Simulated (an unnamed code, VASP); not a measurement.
# One calculation of VN2, two programs

File INCAR:

```
SYSTEM = VN2
  PREC = Accurate
  ENCUT = 520
  EDIFF = 1E-6
  ISMEAR = 1
  SIGMA = 0.3
  LREAL = .FALSE.
  LASPH = .TRUE.
  NELM = 60
  ALGO = Normal
  ISIF = 2
  LWAVE = .FALSE.
  LCHARG = .TRUE.
  GGA = PS
  LELF = .TRUE.
  LVHAR = .TRUE.
  NBANDS = 32
```

File KPOINTS:

```
Automatic mesh
0
G
  12 12 12
  0 0 0
```

File POSCAR:

```
VN2
1.0
   -2.1507500000      2.1507500000      2.4913500000
    2.1507500000     -2.1507500000      2.4913500000
    2.1507500000      2.1507500000     -2.4913500000
V N
2 4
Direct
    0.2500000000      0.2500000000      0.0000000000
    0.7500000000      0.7500000000      0.0000000000
    0.1151000000      0.6151000000      0.7302000000
    0.6151000000      0.8849000000      0.5000000000
    0.8849000000      0.3849000000      0.2698000000
    0.3849000000      0.1151000000      0.5000000000
```

Input for the unnamed code:

```yaml
crystal:
  lattice:
    - [-2.15075, 2.15075, 2.49135]
    - [2.15075, -2.15075, 2.49135]
    - [2.15075, 2.15075, -2.49135]
  atoms:
    - { symbol: V, position: [0.25, 0.25, 0.0] }
    - { symbol: V, position: [0.75, 0.75, 0.0] }
    - { symbol: "N", position: [0.1151, 0.6151, 0.7302] }
    - { symbol: "N", position: [0.6151, 0.8849, 0.5] }
    - { symbol: "N", position: [0.8849, 0.3849, 0.2698] }
    - { symbol: "N", position: [0.3849, 0.1151, 0.5] }
basis:
  ecutwfc: 420
kpoints:
  mp_grid: { grid: [12, 12, 12] }
hamiltonian:
  xc: pbesol
scf:
  occupations: { method: methfessel_paxton, width: 0.3 }
output:
  forces: true
  stress: true
  eigenvalues: true
```

Alike in both runs: task single point; functional PBEsol; k mesh 12 × 12 × 12; occupations methfessel-paxton of order 1, width 0.3 eV; no spin polarisation.

```csv
,VASP,unnamed code
version,VASP 6.6.1,unnamed code
potentials or method,"VASP PAW PBE potentials, release 64 (V_sv, N)","scalar-relativistic, plane waves, PAW"
plane-wave cutoff (eV),520,420
valence electrons in the cell,46,46
```

|  | VASP | unnamed code | unnamed code less VASP |
| --- | --- | --- | --- |
| gap on the k mesh at the Fermi level (eV) | none | none | - |
| pressure (GPa) | -10.9 | -11.6 | -0.71 |
| traceless stress, the component that is largest in VASP (GPa) | -0.62 | -0.35 | +0.275 |
| rms of the force components (eV/Å) | 0.175 | 0.213 | +0.0376 |

VASP's potentials were made for PBE, not for PBEsol. Atom by atom the forces differ by 0.038 eV/Å (rms over components). A gap of «none» marks a metal or a gap that the smearing closes.

Run times:

- unnamed code: 24 s of wall time on 1 thread of an Intel Xeon Platinum 8259CL (Skylake/Cascade Lake), started by `dft run input.yaml --threads 1 --pin off --max-ram 2560MiB --backend cpu --events-out ev --progress --plain --runs-dir out`.

Each run was timed once on a host shared with other jobs, which can slow it. A time includes anything else that the run computed. The unnamed code was a development build.
